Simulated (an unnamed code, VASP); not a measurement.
# One calculation of Cu, two programs

INCAR

```
SYSTEM = Cu
PREC = Accurate
ENCUT = 520
EDIFF = 1E-6
ISMEAR = -1
SIGMA = 0.1
LREAL = .FALSE.
LASPH = .TRUE.
NELM = 100
ALGO = Normal
ISIF = 2
LWAVE = .FALSE.
LCHARG = .FALSE.
GGA = PE
NBANDS = 30
```

The input KPOINTS:

```
Automatic mesh
0
G
  14 14 1
  0 0 0
```

File POSCAR:

```
Cu
1.0
    2.5665139637      0.0000000000      0.0000000000
    0.0000000000      2.5665139637      0.0000000000
    0.0000000000      0.0000000000     21.4444000000
Cu
4
Direct
    0.2500000000      0.2500000000      0.3750743292
    0.7500000000      0.7500000000      0.4572841423
    0.2500000000      0.2500000000      0.5427157821
    0.7500000000      0.7500000000      0.6249257460
```

Input for the unnamed code:

```yaml
crystal:
  lattice:
    - [2.5665139637, 0.0, 0.0]
    - [0.0, 2.5665139637, 0.0]
    - [0.0, 0.0, 21.4444]
  atoms:
    - { symbol: Cu, position: [0.25, 0.25, 0.3750743292] }
    - { symbol: Cu, position: [0.75, 0.75, 0.4572841423] }
    - { symbol: Cu, position: [0.25, 0.25, 0.5427157821] }
    - { symbol: Cu, position: [0.75, 0.75, 0.624925746] }
kpoints:
  mp_grid: { grid: [14, 14, 1] }
scf:
  occupations: { method: fermi_dirac, width: 0.1 }
hamiltonian:
  xc: pbe
  pseudopotentials: { kind: paw }
output:
  forces: true
  stress: true
  eigenvalues: true
  core_levels:
    shells: { Cu: ["2p"] }
    counted_from: fermi_level
    add_spin: false
```

Alike in both runs: task single point; functional PBE; k mesh 14 × 14 × 1; occupations fermi-dirac, width 0.1 eV; no spin polarisation.

|  | VASP | unnamed code |
| --- | --- | --- |
| version | VASP 6.6.1 | unnamed code |
| potentials or method | VASP PAW PBE potentials, release 64 (Cu) | PAW with the unnamed code's default frozen-core files, scalar-relativistic |
| plane-wave cutoff (eV) | 520 | 420 |
| valence electrons in the cell | 44 | 76 |

```csv
,VASP,unnamed code,unnamed code less VASP
rms of the force components (eV/Å),0.013,0.004,-0.0093
```

Atom by atom the forces differ by 0.011 eV/Å (rms over components). The functional is the same, so the differences come from potentials, cutoffs and numerics. VASP's potentials hold 44 valence electrons a cell and the unnamed code's 76, so a difference there can come from the potentials and not from the codes. The unnamed code's warnings: structure snapped to symmetry.

Run times:

|  | unnamed code | VASP |
| --- | --- | --- |
| wall time | 60 s | not given |
| run on | 1 thread | 1 core |
| processor | Intel Xeon Platinum 8375C (Ice Lake) | Intel Xeon Platinum 8488C (Sapphire Rapids) |
| launch command | `dft run input.yaml --threads 1 --pin off --max-ram 3584MiB --backend cpu --events-out ev --progress --plain --runs-dir out` | `mpirun -np 1 vasp_std > vasp.out` |

Each run was timed once on a host shared with other jobs, which can slow it. A time includes anything else that the run computed. The unnamed code was a development build. These times show the scale of the cost.
